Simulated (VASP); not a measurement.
# Si16C15 (a cell with a defect) in VASP: a series of runs

Si16C15 (a cell with a defect) is run at these levels: PBE; tasks: single point.

Everything below comes from runs of VASP 6.6.1. Logs are shortened: lines on timing, memory, paths and dates and some standing lists are left out, and cuts for length are marked.

### Step 1. The cell of the first run

The cell holds a defect, 31 atoms: a = 6.188 Å, b = 6.188 Å, c = 10.129 Å, α = 90.00°, β = 90.00°, γ = 120.00°.

### Step 2. Single point, PBE

Input file INCAR:

```
PREC = Accurate
ENCUT = 520
EDIFF = 1E-6
ISMEAR = -1
SIGMA = 0.01
LREAL = Auto
LASPH = True
NELM = 120
ALGO = Normal
ISIF = 2
LWAVE = False
LCHARG = False
GGA = PE
NBANDS = 83
GGA_COMPAT = False
```

Input file KPOINTS:

```
Automatic mesh
0
Gamma
  1 1 1
```

Input file POSCAR:

```
Si16C15
1.0
    6.1879230300      0.0000000600      0.0000000000
   -3.0939615600      5.3588985100      0.0000000000
    0.0000000000      0.0000000000     10.1287833600
Si C
16 15
Direct
    0.3330923698      0.1665896412      0.9473050868
    0.1671891581      0.3324910869      0.4366411881
   -0.0614749145     -0.0307120943      0.6748908291
   -0.0001044474     -0.0000188472      0.1896326471
    0.3320809503      0.6660740026      0.9419032534
    0.1671790876      0.8347480329      0.4366260826
   -0.0002337360      0.4999107550      0.6882364596
   -0.0002324999      0.4999087023      0.1909899670
    0.8336041440      0.1676001044      0.9419035496
    0.6649325817      0.3324959330      0.4366268724
    0.5303775068     -0.0307042635      0.6748705898
    0.4996908879     -0.0000162403      0.1896288954
    0.8336078161      0.6660767961      0.9419126326
    0.6664258635      0.8332465994      0.4394949365
    0.5303846838      0.5611464674      0.6748913228
    0.4996927656      0.4997762068      0.1896322521
    0.8381503815      0.6615269804      0.7531714056
    0.1662973313      0.3333739175      0.2489658343
    0.0011389136      0.0005922859      0.4937537730
   -0.0010981220     -0.0005116723      0.0014990942
    0.3229966348      0.6615348236      0.7531601505
    0.1662892494      0.8329754672      0.2489554678
   -0.0002361900      0.4999139273      0.5006553916
   -0.0002305405      0.4999126210      0.0025992263
    0.8381386866      0.1766792090      0.7531607429
    0.6667033009      0.3333851083      0.2489561589
    0.4990721634      0.0006034766      0.4937258328
    0.5001891633     -0.0005113047      0.0014862595
    0.6664287157      0.8332445467      0.2488635516
    0.4990855472      0.4985339739      0.4937509099
    0.5001920238      0.5007782784      0.0015003776
```

Potentials or basis: VASP PAW PBE potentials, release 64 (Si, C).

Started as:

```sh
cat potpaw_PBE.64/Si/POTCAR potpaw_PBE.64/C/POTCAR > POTCAR
mpirun -np 1 vasp_gam > vasp.out
```

OUTCAR:

```text
PREC = Accurate
   ENCUT = 520
   EDIFF = 1E-6
   ISMEAR = -1
   LREAL = Auto
   LASPH = True
   NELM = 120
   ISIF = 2
   GGA = PE

 ion  position               nearest neighbor table
   1  0.333  0.167  0.947-  31 1.87  28 1.87  20 1.87  16 3.04  12 3.04   4 3.04   5 3.09   9 3.09
                            13 3.09  13 3.09   9 3.09   5 3.09
   2  0.167  0.332  0.437-  30 1.87  19 1.87  18 1.90  23 1.91   8 3.07  16 3.07   4 3.07   6 3.08
                            10 3.08  14 3.09  14 3.09  10 3.11   6 3.11  15 3.11   3 3.11   7 3.12
   3  0.939  0.969  0.675-  17 1.86  25 1.86  19 1.87  15 2.53  11 2.53  14 2.79   2 3.11   6 3.11
                             7 3.11   7 3.11
   4  1.000  1.000  0.190-  18 1.88  22 1.88  29 1.89  20 1.91   1 3.04   6 3.07   2 3.07  13 3.08
                             9 3.08  12 3.09  16 3.09   8 3.09   8 3.09  16 3.10  12 3.10  14 3.10
   5  0.332  0.666  0.942-  24 1.88  28 1.89  31 1.89  21 1.91  12 3.08  16 3.08  13 3.08   9 3.08
                             8 3.09   1 3.09   1 3.09   9 3.10  13 3.10   7 3.13
   6  0.167  0.835  0.437-  27 1.87  19 1.87  22 1.90  23 1.91   8 3.07   4 3.07  12 3.07   2 3.08
                            10 3.08  14 3.09  14 3.09  10 3.11   2 3.11  11 3.11   3 3.11   7 3.12
   7  1.000  0.500  0.688-  21 1.85  25 1.85  17 1.85  23 1.90   3 3.11  11 3.11  15 3.11  15 3.11
                            11 3.11   3 3.11   2 3.12  10 3.12   6 3.12   9 3.13   5 3.13  13 3.13
   8  1.000  0.500  0.191-  26 1.88  22 1.88  18 1.88  24 1.91  10 3.07   6 3.07   2 3.07  13 3.09
                             9 3.09   5 3.09  16 3.09   4 3.09  12 3.09  12 3.09   4 3.09  16 3.09
   9  0.834  0.168  0.942-  24 1.88  28 1.89  20 1.89  25 1.91  12 3.08   4 3.08  13 3.08   5 3.08
                             8 3.09   1 3.09   1 3.09   5 3.10  13 3.10   7 3.13
  10  0.665  0.332  0.437-  27 1.87  30 1.87  26 1.90  23 1.91   8 3.07  16 3.07  12 3.07   2 3.08
[... 14 lines left out ...]
  18  0.166  0.333  0.249-   8 1.88   4 1.88  16 1.89   2 1.90
  19  0.001  0.001  0.494-   3 1.87   6 1.87   2 1.87  14 1.88
  20  0.999  0.999  0.001-   1 1.87  13 1.89   9 1.89   4 1.91
  21  0.323  0.662  0.753-   7 1.85  15 1.86  11 1.86   5 1.91
  22  0.166  0.833  0.249-   8 1.88   4 1.88  12 1.89   6 1.90
  23  1.000  0.500  0.501-   7 1.90  10 1.91   6 1.91   2 1.91
  24  1.000  0.500  0.003-   5 1.88   9 1.88  13 1.88   8 1.91
  25  0.838  0.177  0.753-   7 1.85   3 1.86  11 1.86   9 1.91
  26  0.667  0.333  0.249-   8 1.88  16 1.89  12 1.89  10 1.90
  27  0.499  0.001  0.494-  11 1.87  10 1.87   6 1.87  14 1.88
  28  0.500  0.999  0.001-   1 1.87   5 1.89   9 1.89  12 1.91
  29  0.666  0.833  0.249-   4 1.89  16 1.89  12 1.89  14 1.93
  30  0.499  0.499  0.494-  15 1.87  10 1.87   2 1.87  14 1.88
  31  0.500  0.501  0.002-   1 1.87   5 1.89  13 1.89  16 1.91

  LATTYP: Found a hexagonal cell.
 ALAT       =     6.1879230300
 C/A-ratio  =     1.6368631786

  Lattice vectors:

 A1 = (   6.1879230300,   0.0000000600,   0.0000000000)
 A2 = (  -3.0939615600,   5.3588985100,   0.0000000000)
 A3 = (   0.0000000000,   0.0000000000,  10.1287833600)

Analysis of symmetry for initial positions (statically):
=====================================================================
 Subroutine PRICEL returns:
 Original cell was already a primitive cell.

 Routine SETGRP: Setting up the symmetry group for a
 hexagonal supercell.

 Subroutine GETGRP returns: Found  2 space group operations
 (whereof  1 operations were pure point group operations)
 out of a pool of 24 trial point group operations.

The static configuration has the point symmetry C_1 .
 The point group associated with its full space group is C_1h.

Analysis of symmetry for dynamics (positions and initial velocities):
=====================================================================
 Subroutine PRICEL returns:
 Original cell was already a primitive cell.

 Routine SETGRP: Setting up the symmetry group for a
 hexagonal supercell.

 Subroutine GETGRP returns: Found  2 space group operations
 (whereof  1 operations were pure point group operations)
 out of a pool of 24 trial point group operations.

The dynamic configuration has the point symmetry C_1 .
 The point group associated with its full space group is C_1h.

 Subroutine INISYM returns: Found  2 space group operations
 (whereof  1 operations are pure point group operations),
 and found     1 'primitive' translations

----------------------------------------------------------------------------------------

                                     Primitive cell

  volume of cell :     335.8750

  direct lattice vectors                    reciprocal lattice vectors
[... 73 lines left out ...]

----------------------------------------------------------------------------------------

 KPOINTS: Automatic mesh

Automatic generation of k-mesh.
 Grid dimensions read from file:
 generate k-points for:    1    1    1

 Generating k-lattice:

  Cartesian coordinates                     Fractional coordinates (reciprocal lattice)
     0.161605112  0.093302757  0.000000000     1.000000000  0.000000000  0.000000000
    -0.000000002  0.186605511  0.000000000     0.000000000  1.000000000  0.000000000
     0.000000000  0.000000000  0.098728541     0.000000000  0.000000000  1.000000000

  Length of vectors
     0.186605511  0.186605511  0.098728541

  Shift w.r.t. Gamma in fractional coordinates (k-lattice)
     0.000000000  0.000000000  0.000000000

 Subroutine IBZKPT returns following result:
 ===========================================

 Found      1 irreducible k-points:

 Following reciprocal coordinates:
            Coordinates               Weight
  0.000000  0.000000  0.000000      1.000000
   k-points           NKPTS =      1   k-points in BZ     NKDIM =      1   number of bands    NBANDS=     83
   number of dos      NEDOS =    301   number of ions     NIONS =     31
   total plane-waves  NPLWV = 184320
   dimension x,y,z NGX =    48 NGY =   48 NGZ =   80
   dimension x,y,z NGXF=    96 NGYF=   96 NGZF=  160
   ions per type =              16  15
   NGX,Y,Z   is equivalent  to a cutoff of  12.90, 12.90, 13.13 a.u.
   NGXF,Y,Z  is equivalent  to a cutoff of  25.79, 25.79, 26.26 a.u.
 SYSTEM =  unknown system
   PREC   = accura    normal or accurate (medium, high low for compatibility)
   ISTART =      0    job   : 0-new  1-cont  2-samecut
   ICHARG =      2    charge: 1-file 2-atom 10-const
   ISPIN  =      1    spin polarized calculation?
   LNONCOLLINEAR =      F non collinear calculations
   LSORBIT =      F    spin-orbit coupling
   LASPH  =      T    aspherical Exc in radial PAW
   ENCUT  =  520.0 eV  38.22 Ry    6.18 a.u.  11.51 11.51 18.83*2*pi/ulx,y,z
   NELM   =    120;   NELMIN=  2; NELMDL= -5     # of ELM steps
   EDIFF  = 0.1E-05   stopping-criterion for ELM
   LREAL  =      T    real-space projection
   EDIFFG = 0.1E-04   stopping-criterion for IOM
   NSW    =      0    number of steps for IOM
   IBRION =     -1    ionic relax: 0-MD 1-quasi-New 2-CG
   NFREE  =      0    steps in history (QN), initial steepest desc. (CG)
   ISIF   =      2    stress and relaxation
   ISYM   =      2    0-nonsym 1-usesym 2-fastsym
   POTIM  = 0.5000    time-step for ionic-motion
   TEBEG  =    0.0;   TEEND  =   0.0 temperature during run
   PSTRESS=    0.0 pullay stress
   NELECT =     124.0000    total number of electrons
   NUPDOWN=      -1.0000    fix difference up-down
   EMIN   =  10.00;   EMAX   =-10.00  energy-range for DOS
   EFERMI =   0.00;   METHOD = LEGACY
   ISMEAR =    -1;   SIGMA  =   0.01  broadening in eV -4-tet -1-fermi 0-gaus
   EFERMI_NEDOS =   21; number of points for ismear=-14 and -15
   IALGO  =     38    algorithm
   IMIX   =      4    mixing-type and parameters
     AMIX     =   0.40;   BMIX     =  1.00
     AMIX_MAG =   1.60;   BMIX_MAG =  1.00
  volume/ion in A,a.u.               =      10.83        73.12
  Fermi-wavevector in a.u.,A,eV,Ry     =   1.174418  2.219329 18.765950  1.379258
  Thomas-Fermi vector in A             =   2.310816
   LORBIT       =      0    0 simple, 1 ext, 2 COOP (PROOUT), +10 PAW based schemes
   GGA     = PE    functional components
   LHFCALC =     F    Hartree Fock is set to
   AEXX    =    0.0000 exact exchange contribution
   IVDW    =     0    specifies the selected vdW correction
   LEPSILON=     F    determine dielectric tensor
   LRPA    =     F    only Hartree local field effects (RPA)
 non-spin polarized calculation
  energy-cutoff  :      520.00
  volume of cell :      335.88
 maximum number of plane-waves:      4519
 NGX is ok and might be reduce to    48

 number of electron     124.0000001 magnetization

 Free energy of the ion-electron system (eV)
  ---------------------------------------------------
  ext. energy  EPLUGINS =         0.00000000
  ---------------------------------------------------
  free energy    TOTEN  =      -212.40035732 eV

  energy without entropy =     -212.40035732  energy(sigma->0) =     -212.40035732

 E-fermi :   8.9547     XC(G=0): -11.1048

 val. band max:        8.6650131308   @ k =   0.0000   0.0000   0.0000
 cond. band min:      10.2229082277   @ k =   0.0000   0.0000   0.0000
 fundamental gap:      1.5578950969
 Fermi energy:         8.9546820699

 k-point     1 :       0.0000    0.0000    0.0000
  band No.  band energies     occupation
      1      -7.5344      2.00000
      2      -6.4312      2.00000
      3      -6.2718      2.00000
      4      -4.3083      2.00000
      5      -4.3081      2.00000
      6      -4.1597      2.00000
[... 66 lines left out ...]
     73      12.3494      0.00000
     74      12.5523      0.00000
 [bands above 74 left out]

------------------------ aborting loop because EDIFF is reached ----------------------------------------

  FORCE on cell =-STRESS in cart. coord.  units (eV):
  Direction    XX          YY          ZZ          XY          YZ          ZX
  --------------------------------------------------------------------------------------
  -------------------------------------------------------------------------------------
  Total       16.8341895     16.8354684     -4.1573035      0.0011076      0.0024089     -0.0041723
  in kB       80.3017618     80.3078625    -19.8309990      0.0052835      0.0114908     -0.0199028
  external PRESSURE =      46.9262084 kB  Pullay stress =       0.0000000 kB

 VOLUME and BASIS-vectors are now :
 -----------------------------------------------------------------------------
  energy-cutoff  :      520.00
  volume of cell :      335.88
      direct lattice vectors                 reciprocal lattice vectors
     6.187923030  0.000000060  0.000000000     0.161605112  0.093302757  0.000000000
    -3.093961560  5.358898510  0.000000000    -0.000000002  0.186605511  0.000000000
     0.000000000  0.000000000 10.128783360     0.000000000  0.000000000  0.098728541

 POSITION                                       TOTAL-FORCE (eV/Angst)
 -----------------------------------------------------------------------------------
      1.54573      0.89274      9.59505         0.000539     -0.000311      0.016365
      0.00584      1.78179      4.42264         0.000741     -0.000428      0.003038
      2.80858      5.19432      6.83582        -0.013910     -0.007298      0.001791
      3.09337      5.35880      1.92075         0.003287      0.001149     -0.000996
     -0.00592      3.56942      9.54033         0.001264      0.001465      0.011097
     -1.54819      4.47333      4.42249         0.000017      0.000329      0.003917
[... 23 lines left out ...]
      1.54586      2.67159      5.00110        -0.001122     -0.007869     -0.005156
      1.54576      2.68362      0.01520         0.000455     -0.001730     -0.011780
 -----------------------------------------------------------------------------------
    total drift:                                0.023625      0.050995     -0.058114

  FREE ENERGIE OF THE ION-ELECTRON SYSTEM (eV)
  ---------------------------------------------------
  free  energy   TOTEN  =      -212.4003573182 eV

  energy  without entropy=     -212.4003573182  energy(sigma->0) =     -212.40035732
```

It took 1.7 min on 1 thread of Intel Xeon 8481C, shared host; peak memory 0.39 GiB.

What came out:

* Free energy: -212.4004 eV
* Pressure: 4.7 GPa
* Largest force: 0.017 eV/Å
* Band gap on the k mesh: 1.56 eV

Forces on the atoms (eV/Å):
```
Si   0.001  0.000  0.016
Si   0.001  0.000  0.003
Si  -0.014 -0.007  0.002
Si   0.003  0.001 -0.001
Si   0.001  0.001  0.011
Si   0.000  0.000  0.004
Si   0.000  0.000  0.010
Si   0.000  0.000  0.008
Si  -0.001 -0.002  0.011
Si   0.000  0.000  0.004
Si   0.014 -0.008  0.003
Si  -0.002  0.001 -0.002
Si  -0.002  0.001  0.011
Si   0.002 -0.001  0.009
Si  -0.001  0.016  0.002
Si   0.001 -0.003 -0.001
C    0.003 -0.002 -0.002
C    0.000  0.000 -0.010
C    0.006  0.005 -0.005
C    0.002  0.000 -0.012
C   -0.004 -0.003 -0.001
C    0.000 -0.001 -0.009
C   -0.001  0.000  0.002
C    0.000  0.000 -0.014
C    0.001  0.005 -0.001
C    0.001  0.000 -0.009
C   -0.006  0.004 -0.003
C   -0.002  0.001 -0.009
C   -0.002  0.001 -0.001
C   -0.001 -0.008 -0.005
C    0.000 -0.002 -0.012
```

Caveat: the k points lie up to 1.17 Å⁻¹ apart, too coarse for converged energies, forces and pressures.

### Step 3. Single point, PBE

INCAR is that of step 2.

KPOINTS is that of step 2.

Input file POSCAR:

```
Si16C15
1.0
    6.1879230300      0.0000000600      0.0000000000
   -3.0939615600      5.3588985100      0.0000000000
    0.0000000000      0.0000000000     10.1287833600
Si C
16 15
Direct
    0.3334926048      0.1658034722      0.9423131743
    0.1662923939      0.3329648783      0.4399011058
    0.0302091463      0.0607783479      0.6753114127
   -0.0004058034     -0.0004887198      0.1900318065
    0.3334584122      0.6673227667      0.9423034002
    0.1647921042      0.8322077721      0.4370153692
    0.0302162911      0.4689657760      0.6752724149
   -0.0004297755      0.4996922399      0.1900134430
    0.8319253513      0.1657648393      0.9423212701
    0.6670319778      0.3344690997      0.4370056938
    0.4996213997     -0.0003804942      0.6886371988
    0.4996449012     -0.0003625801      0.1913690846
    0.8329549743      0.6663102396      0.9477491678
    0.6670481207      0.8322128049      0.4370215891
    0.4383973899      0.4690182076      0.6752912721
    0.4997629271      0.4997090288      0.1900187744
    0.3380073839      0.1612465655      0.7535584215
    0.1663124848      0.3329704764      0.2492333887
   -0.0010598561     -0.0017473740      0.4941514516
    0.0000735232      0.0004848011      0.0019065468
    0.3379624359      0.6763841437      0.7535363063
    0.1665918543      0.8331081437      0.2493480125
   -0.0010613548      0.5003263255      0.4941299287
    0.0000409574      0.4992106111      0.0018967727
    0.8228384009      0.1611935641      0.7535601986
    0.6661606358      0.3326928018      0.2493385346
    0.4996299170     -0.0003582882      0.5010390508
    0.4996200752     -0.0003821737      0.0029921659
    0.6661804186      0.8331180282      0.2493464329
    0.5010030810      0.5003205351      0.4941354575
    0.4987914460      0.4992266536      0.0018950943
```

Potentials or basis: VASP PAW PBE potentials, release 64 (Si, C).

Started as:

```sh
cat potpaw_PBE.64/Si/POTCAR potpaw_PBE.64/C/POTCAR > POTCAR
mpirun -np 1 vasp_gam > vasp.out
```

It took 82 s on 1 thread of Intel Xeon 8481C, shared host; peak memory 0.39 GiB.

Results (log left out):

- Free energy: -212.4002 eV
- Pressure: 4.7 GPa
- Largest force: 0.021 eV/Å
- Band gap on the k mesh: 1.56 eV

Forces in eV/Å, atoms in the order of the input:
```
Si  -0.004  0.001  0.007
Si   0.001  0.000  0.005
Si  -0.001  0.016 -0.004
Si  -0.001 -0.005 -0.003
Si   0.000 -0.005  0.006
Si  -0.001  0.001  0.006
Si   0.013 -0.007 -0.002
Si  -0.004  0.004 -0.001
Si   0.005  0.003  0.005
Si   0.002  0.001  0.006
Si  -0.002  0.001  0.007
Si   0.000  0.000  0.014
Si   0.002  0.001  0.012
Si   0.001  0.001  0.005
Si  -0.014 -0.008 -0.003
Si   0.005  0.003 -0.002
C    0.006 -0.005  0.002
C   -0.002 -0.003  0.004
C    0.002 -0.005  0.000
C   -0.001  0.004 -0.020
C    0.001  0.005  0.004
C    0.000 -0.004 -0.006
C   -0.006  0.000  0.001
C    0.003  0.000 -0.017
C   -0.008 -0.003  0.002
C    0.001  0.001 -0.007
C    0.001  0.001  0.008
C    0.001  0.003 -0.011
C   -0.004 -0.002 -0.005
C    0.005  0.003  0.002
C   -0.001  0.000 -0.014
```

Stress tensor (GPa, compression positive):
```
 8.03  0.00  0.00
 0.00  8.03  0.00
 0.00  0.00 -1.97
```

Levels at points of the mesh, in eV from the valence-band top:
```
           k point  band 59  band 60  band 61  band 62  band 63  band 64  band 65  band 66
(0.00, 0.00, 0.00)    -1.24    -0.87    -0.87     0.00     1.56     1.56     1.59     1.83
```

Caveat: the k points lie up to 1.17 Å⁻¹ apart, too coarse for converged energies, forces and pressures.
